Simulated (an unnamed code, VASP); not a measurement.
# Cu: VASP beside the unnamed code

```xyz
8
Lattice="-3.6150 3.6150 0.0000 -3.6150 0.0000 3.6150 0.0000 3.6150 3.6150" Properties=species:S:1:pos:R:3 pbc="T T T"
Cu    0.1800    0.0000    0.0000
Cu   -1.8075    1.8075    0.0000
Cu   -1.8075    0.0000    1.8075
Cu    0.0000    1.8075    1.8075
Cu   -3.6150    1.8075    1.8075
Cu   -1.8075    3.6150    1.8075
Cu   -1.8075    1.8075    3.6150
Cu   -3.6150    3.6150    3.6150
```

Alike in both runs: task single point; functional PBE; k mesh 12 × 12 × 12; occupations gaussian, width 0.15 eV; no spin polarisation.

```csv
,VASP,unnamed code
version,VASP 6.6.1,unnamed code
potentials or method,"VASP PAW PBE potentials, release 64 (Cu)","scalar-relativistic, plane waves, PAW"
plane-wave cutoff (eV),520,420
valence electrons in the cell,88,152
```

VASP gave:

- gap on the k mesh at the Fermi level (eV): none
- pressure (GPa): 3.0
- rms of the force components (eV/Å): 0.329

Question: Estimate the unnamed code's values.

Answer: gap on the k mesh at the Fermi level (eV): none; pressure (GPa): 2.5; rms of the force components (eV/Å): 0.329.

Atom by atom the forces differ by 0.001 eV/Å (rms over components). A gap of «none» marks a metal or a gap that the smearing closes. The functional is the same, so the differences come from potentials, cutoffs and numerics. VASP's potentials hold 88 valence electrons a cell and the unnamed code's 152, so a difference there can come from the potentials and not from the codes.

Run times:

- unnamed code: 44 s of wall time on 2 threads of an Intel Xeon Platinum 8375C (Ice Lake), started by `dft run input.yaml --threads 2 --pin off --max-ram 5120MiB --backend cpu --events-out ev --progress --plain --runs-dir out`.

Each time is that of a single run on a host shared with other jobs, which can slow it. A run may also have computed things that aren't shown. The unnamed code was a development build. These times show the scale of the cost.
